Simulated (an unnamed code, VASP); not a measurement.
**Sr in VASP and in the unnamed code**

INCAR

```
SYSTEM = Sr
ALGO = Normal ; EDIFF = 1E-6
ENCUT = 500 ; GGA = CA
GGA_COMPAT = .FALSE. ; ISIF = 2
ISMEAR = 0 ; LASPH = .TRUE.
LCHARG = .FALSE. ; LREAL = .FALSE.
LWAVE = .FALSE. ; NBANDS = 11
NELM = 120 ; PREC = Accurate
SIGMA = 0.03
```

Contents of KPOINTS:

```
k-points
0
G
  9 9 9
  0 0 0
```

POSCAR

```
Sr
1.0
    0.0000000000      2.9028949114      2.9028949114
    2.9028949114      0.0000000000      2.9028949114
    2.9028949114      2.9028949114      0.0000000000
Sr
1
Direct
    0.0000000000      0.0000000000      0.0000000000
```

Input for the unnamed code:

```yaml
crystal:
  lattice:
    - [0.0, 2.9028949114, 2.9028949114]
    - [2.9028949114, 0.0, 2.9028949114]
    - [2.9028949114, 2.9028949114, 0.0]
  atoms:
    - { symbol: Sr, position: [0.0, 0.0, 0.0] }
hamiltonian:
  xc: lda
  pseudopotentials:
    kind: paw
    paw:
      Sr: "pseudopotentials/Sr.paw"
basis:
  ecutwfc: 420
  fft_grid_basis: typed
kpoints:
  mp_grid: { grid: [9, 9, 9], shift: [0, 0, 0] }
magnetization:
  spin_polarized: false
scf:
  occupations: { method: gaussian, width: 0.03 }
  lower_state_search: "off"
output:
  stress: true
```

Alike in both runs: task single point; functional LDA; k mesh 9 × 9 × 9; occupations gaussian, width 0.03 eV; no spin polarisation.

```csv
,VASP,unnamed code
version,VASP 6.6.1,unnamed code
potentials or method,"VASP PAW LDA potentials, release 64 (Sr_sv), cutoff 500 eV","plane waves (420 eV) with PAW, scalar-relativistic"
valence electrons in the cell,10,10
```

```csv
,VASP,unnamed code,unnamed code less VASP
pressure (GPa),0.0,0.0,0.00
```

LDA's correlation is that of Perdew and Zunger in VASP and of Perdew and Wang (1992) in the unnamed code.

Run times:

|  | VASP | unnamed code |
| --- | --- | --- |
| wall time | not given | 0.65 s |
| run on | 1 core | 2 threads |
| processor | AMD EPYC 7R13 (Zen 3) | Arm Neoverse V1 |
| launch command | `mpirun -np 1 vasp_std > vasp.out` | `dft run input.yaml --threads 2 --pin off --max-ram 5120MiB --backend cpu --events-out ev --progress --plain --runs-dir out` |

Each time is that of a single run on a shared host, so it is rough. A time includes anything else that the run computed. The unnamed code was a development build. These times show the scale of the cost.
